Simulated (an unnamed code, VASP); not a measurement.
**Cd: VASP beside the unnamed code**

```
CELL_PARAMETERS angstrom
3.00699 0.00000 0.00000
0.00000 3.00699 0.00000
0.00000 0.00000 3.00756
ATOMIC_POSITIONS crystal
Cd 0.00000 0.00000 0.50000
```

Alike in both runs: functional PBE; k mesh 6 × 6 × 6; occupations gaussian, width 0.1 eV; no spin polarisation.

The unnamed code relaxed the structure, and its values are those at the end. VASP's run is a single point on that final structure, the one shown.

```csv
,VASP,unnamed code
version,VASP 6.6.1,unnamed code
potentials or method,"VASP PAW PBE potentials, release 64 (Cd)","scalar-relativistic, plane waves, PAW"
plane-wave cutoff (eV),520,420
valence electrons in the cell,12,20
```

The unnamed code gave:

- gap on the k mesh at the Fermi level (eV): none
- pressure (GPa): 0.2

Question: Estimate VASP's values.

Answer: gap on the k mesh at the Fermi level (eV): none; pressure (GPa): 0.3.

A gap of «none» marks a metal or a gap that the smearing closes. VASP's potentials hold 12 valence electrons a cell and the unnamed code's 20, so a difference there can come from the potentials and not from the codes.

How long it took:

- unnamed code: 3.4 s of wall time on 1 thread of an Intel Xeon 6975P-C (Granite Rapids), started by `dft run input.yaml --threads 1 --pin off --max-ram 2048MiB --backend cpu --events-out ev --progress --plain --runs-dir out`.

Each run was timed once on a shared host, so it is rough. The unnamed code's time covers its whole relaxation, of 7 steps. The unnamed code was a development build.
